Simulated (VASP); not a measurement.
Input of a VASP 6.6.1 run:

File INCAR:

```
SYSTEM = BiB
  PREC = Accurate
  ENCUT = 500
  EDIFF = 1E-6
  ISMEAR = -1
  SIGMA = 0.02
  LREAL = .FALSE.
  LASPH = .TRUE.
  NELM = 120
  ALGO = Normal
  ISIF = 2
  LWAVE = .FALSE.
  LCHARG = .FALSE.
  GGA = PE
  NBANDS = 16
  GGA_COMPAT = .FALSE.
```

Contents of KPOINTS:

```
Automatic mesh
0
G
  8 8 8
  0 0 0
```

The input POSCAR:

```
BiB
1.0
    0.0000000000      2.7448744696      2.7448744696
    2.7585988420      0.0000000000      2.7448744696
    2.7585988420      2.7448744696      0.0000000000
B Bi
1 1
Direct
    0.0000000000      0.0000000000      0.0000000000
    0.2500000000      0.2500000000      0.2500000000
```

Potentials or basis: VASP PAW PBE potentials, release 64 (B, Bi_d).

Command:

```bash
$ cat potpaw_PBE.64/B/POTCAR potpaw_PBE.64/Bi_d/POTCAR > POTCAR
$ mpirun -np 1 vasp_std > vasp.out
```

(1) What does it give for the band gap on the k mesh?

(2) What does it give for the pressure?

Results:

(1) 0.23 eV.

(2) 0.8 GPa.

Caveat: the cell differs from its parent crystal (uniaxial x strain +0.5%); the structure was generated, so it needn't be the stable form of BiB; spin-orbit coupling is left out, which moves the levels of the heavy elements.

The PBE single point behind this (2 atoms in its input) took 15 s (wall time) on one MPI rank of Intel Xeon 8481C. The host was shared with other jobs, which can slow a run.
